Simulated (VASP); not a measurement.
Write the native input for VASP 6.6.1 that does the following.

| Property | Result |
| --- | --- |
| Task | single point |
| Functional | PBE |
| Dispersion | D3(BJ) |
| Potentials or basis | VASP PAW PBE potentials, release 64 (O, Hf_pv, Cl) |
| Cutoff | 520 eV |
| k mesh | 9 × 9 × 1 |
| Occupations | gaussian, width 0.05 eV |
| Spin | collinear spin |
| Starting moments | [0.0, 0.0, 0.0, 0.0, 0.0, 0.0, 1.0] μB |
| Dipole correction | yes |
| Further INCAR settings | ALGO = Normal; EDIFF = 1e-06; NBANDS = 38; NELMDL = -8 |

The structure of Hf2ClO4 lies in POSCAR:

```
Hf2ClO4
1.0
    3.5874453701      0.0000000000      0.0000000000
   -1.7937226850      3.1068188252      0.0000000000
    0.0000000000      0.0000000000     21.4612281329
O Hf Cl
4 2 1
Direct
    0.0000000000      0.0000000000      0.1863826234
    0.3333333333      0.6666666667      0.2546251504
    0.6666666667      0.3333333333      0.3182215794
    0.0000000000      0.0000000000      0.3895969085
    0.6666666667      0.3333333333      0.2205038869
    0.3333333333      0.6666666667      0.3527665830
    0.5000000000      0.3333333333      0.4921073513
```

The input as run:

INCAR

```
ALGO = Normal ; DIPOL = 0.5 0.5 0.316
EDIFF = 1E-6 ; ENCUT = 520
GGA = PE ; GGA_COMPAT = F
IDIPOL = 3 ; ISIF = 2
ISMEAR = 0 ; ISPIN = 2
IVDW = 12 ; LASPH = T
LCHARG = F ; LDIPOL = T
LMAXMIX = 4 ; LORBIT = 11
LREAL = F ; LWAVE = F
MAGMOM = 0 0 0 0 0 0 1 ; NBANDS = 38
NELM = 200 ; NELMDL = -8
PREC = Accurate ; SIGMA = 0.05
```

KPOINTS

```
k-points
0
Gamma
  9 9 1
```

Potentials or basis: VASP PAW PBE potentials, release 64 (O, Hf_pv, Cl).

Run with:

```console
$ cat potpaw_PBE.64/O/POTCAR potpaw_PBE.64/Hf_pv/POTCAR potpaw_PBE.64/Cl/POTCAR > POTCAR
$ mpirun -np 1 vasp_std > vasp.out
```

Results of the run:

```yaml
Largest_force: 0.976 eV/Å
Band_gap_on_the_k_mesh: zero (filled and empty bands overlap)
Net_moment: 1.00 μB per cell
Site_moments: O +0.00, +0.02, +0.14 (each value once); Hf -0.00; Cl +0.63 μB
Valence_electrons_inside_the_program's_atomic_spheres: O 5.03, 5.13, 5.12, 4.99; Hf 8.18, 8.13; Cl 4.93
Dispersion_energy_per_atom: -0.163 eV
```

Caveat: spin-orbit coupling is left out, which moves the levels of the heavy elements.

It took 11 min on 1 thread of Intel(R) Xeon(R) 6975P-C (Granite Rapids), with other jobs on the host, peak memory 0.79 GiB.
